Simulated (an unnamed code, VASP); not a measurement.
As: VASP beside the unnamed code

INCAR

```
SYSTEM = As
ALGO = Normal ; EDIFF = 1E-8
ENCUT = 520 ; ISIF = 2
ISMEAR = -1 ; LASPH = .True.
LCHARG = .False. ; LEFG = .True.
LREAL = .False. ; LWAVE = .False.
NBANDS = 12 ; NELM = 80
PREC = Accurate ; SIGMA = 0.05
```

KPOINTS

```
k-points
0
Gamma
  13 13 13
  0 0 0
```

The input POSCAR:

```
As
1.0
    1.8568942382      1.0584462580      3.4709448834
   -1.9026046768      1.0772437526      3.4897423780
   -0.0065761114     -2.1879765606      3.4966227386
As
2
Direct
    0.2275400000      0.2275400000      0.2275400000
    0.7724600000      0.7724600000      0.7724600000
```

Input for the unnamed code:

```yaml
crystal:
  lattice:
    - [1.8568942382, 1.058446258, 3.4709448834]
    - [-1.9026046768, 1.0772437526, 3.489742378]
    - [-0.0065761114, -2.1879765606, 3.4966227386]
  atoms:
    - { symbol: As, position: [0.22754, 0.22754, 0.22754] }
    - { symbol: As, position: [0.77246, 0.77246, 0.77246] }
kpoints:
  mp_grid: { grid: [13, 13, 13] }
scf:
  occupations: { method: fermi_dirac, width: 0.05 }
hamiltonian:
  xc: lda
  pseudopotentials: { kind: all_electron, datasets: crystal }
output:
  forces: true
  stress: true
  eigenvalues: true
  efg: { contact_densities: true }
```

Change from the starting cell: equal xy, yz and zx shear strains of -1 %, crystal datasets.

Alike in both runs: task electric field gradients; functional LDA; k mesh 13 × 13 × 13; occupations fermi-dirac, width 0.05 eV; no spin polarisation.

|  | VASP | unnamed code |
| --- | --- | --- |
| version | VASP 6.6.1 | unnamed code |
| potentials or method | VASP PAW LDA potentials, release 64 (As), cutoff 520 eV | all-electron PAW with datasets made for the crystal, scalar-relativistic |

```tsv
	VASP	unnamed code	unnamed code less VASP
pressure (GPa)	-1.1	-1.5	-0.40
traceless stress, the component that is largest in VASP (GPa)	0.76	0.75	-0.009
rms of the force components (eV/Å)	0.093	0.061	-0.0317
size of Vzz on the site where it differs most (V/Å²)	46.1	49.2	+3.10
```

LDA's correlation is that of Perdew and Zunger in VASP and of Perdew and Wang (1992) in the unnamed code. Atom by atom the forces differ by 0.040 eV/Å (rms over components). The unnamed code ran all-electron here, and VASP with PAW potentials.

Run times:

|  | VASP | unnamed code |
| --- | --- | --- |
| wall time | not given | 57 s |
| run on | 1 core | 1 thread |
| processor | Intel Xeon Platinum 8259CL (Skylake/Cascade Lake) | Arm Neoverse V1 |
| launch command | `mpirun -np 1 vasp_std > vasp.out` | `dft run input.yaml --threads 1 --pin off --max-ram 3072MiB --backend cpu --events-out ev --progress --plain --runs-dir out` |

Each time is that of a single run on a host shared with other jobs, which can slow it. A time includes anything else that the run computed. The unnamed code was a development build. These times show the scale of the cost.
